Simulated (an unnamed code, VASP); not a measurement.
# Two plane-wave programs on GaN

POSCAR

```
GaN
1.0
   -3.1799996605      0.0000000000      0.0000000000
   -1.5899998302     -2.7539604900      0.0000000000
   -1.9876587878     -1.1475753362     10.3320000000
Ga N
4 4
Direct
   -0.0443010417     -0.0443010417      0.9062500000
    0.1640489583      0.1640489583      0.4062500000
    0.6015572917      0.6015572917      0.1562500000
    0.3932072917      0.3932072917      0.6562500000
    0.2942677083      0.2942677083      0.0937500000
    0.0859177083      0.0859177083      0.5937500000
    0.5234260417      0.5234260417      0.3437500000
    0.3150760417      0.3150760417      0.8437500000
```

Contents of INCAR.step1:

```
PREC = Accurate
ENCUT = 520
ISMEAR = 0
SIGMA = 0.05
LREAL = False
LASPH = True
NELM = 100
NBANDS = 46
GGA = PE
ALGO = Normal
EDIFF = 1E-4
LWAVE = True
LCHARG = False
```

The input INCAR.step2:

```
PREC = Accurate
ENCUT = 520
EDIFF = 1E-6
ISMEAR = 0
SIGMA = 0.05
LREAL = False
LASPH = True
NELM = 100
ALGO = Normal
ISIF = 2
LWAVE = False
LCHARG = True
METAGGA = R2SCAN
LMIXTAU = True
LELF = True
LVHAR = True
NBANDS = 46
ISTART = 1
```

KPOINTS

```
Automatic mesh
0
Gamma
  10 10 3
```

Input for the unnamed code:

```yaml
crystal:
  lattice:
    - [-3.1799996605, 0.0, 0.0]
    - [-1.5899998302, -2.75396049, 0.0]
    - [-1.9876587878, -1.1475753362, 10.332]
  atoms:
    - { symbol: Ga, position: [-0.0443010417, -0.0443010417, 0.90625] }
    - { symbol: Ga, position: [0.1640489583, 0.1640489583, 0.40625] }
    - { symbol: Ga, position: [0.6015572917, 0.6015572917, 0.15625] }
    - { symbol: Ga, position: [0.3932072917, 0.3932072917, 0.65625] }
    - { symbol: "N", position: [0.2942677083, 0.2942677083, 0.09375] }
    - { symbol: "N", position: [0.0859177083, 0.0859177083, 0.59375] }
    - { symbol: "N", position: [0.5234260417, 0.5234260417, 0.34375] }
    - { symbol: "N", position: [0.3150760417, 0.3150760417, 0.84375] }
basis:
  ecutwfc: 500
kpoints:
  mp_grid: { grid: [10, 10, 3] }
hamiltonian:
  xc: r2scan
scf:
  occupations: { method: gaussian, width: 0.05 }
output:
  forces: true
  stress: true
  eigenvalues: true
```

Alike in both runs: task single point; functional r2SCAN; k mesh 10 × 10 × 3; occupations gaussian, width 0.05 eV; no spin polarisation.

|  | VASP | unnamed code |
| --- | --- | --- |
| version | VASP 6.6.1 | unnamed code |
| potentials or method | VASP PAW PBE potentials, release 64 (Ga_d, N), cutoff 520 eV | scalar-relativistic, plane waves, PAW |
| valence electrons in the cell | 72 | 72 |

|  | VASP | unnamed code | unnamed code less VASP |
| --- | --- | --- | --- |
| gap on the k mesh at the Fermi level (eV) | 1.28 | 1.28 | +0.007 |
| least direct gap on the mesh (eV) | 1.28 | 1.28 | +0.007 |
| pressure (GPa) | 1.2 | 0.2 | -1.06 |
| traceless stress, the component that is largest in VASP (GPa) | 7.67 | 7.84 | +0.162 |
| rms of the force components (eV/Å) | 0.341 | 0.342 | +0.0010 |

VASP's potentials were made for PBE, not for r2SCAN. Atom by atom the forces differ by 0.015 eV/Å (rms over components). The functional is the same, so the differences come from potentials, cutoffs and numerics.

How long it took:

|  | unnamed code | VASP |
| --- | --- | --- |
| wall time | 43 s | not given |
| run on | 2 threads | 1 core |
| processor | virtual AMD Turin (Zen 5) | Intel Xeon 6975P-C (Granite Rapids) |
| launch command | `dft run input.yaml --threads 2 --pin off --max-ram 5120MiB --backend cpu --events-out ev --progress --plain --runs-dir out` | `mpirun -np 1 vasp_std > vasp.out` |

Each run was timed once on a host shared with other jobs, which can slow it. A run may also have computed things that aren't shown. The unnamed code was a development build. These times show the scale of the cost.
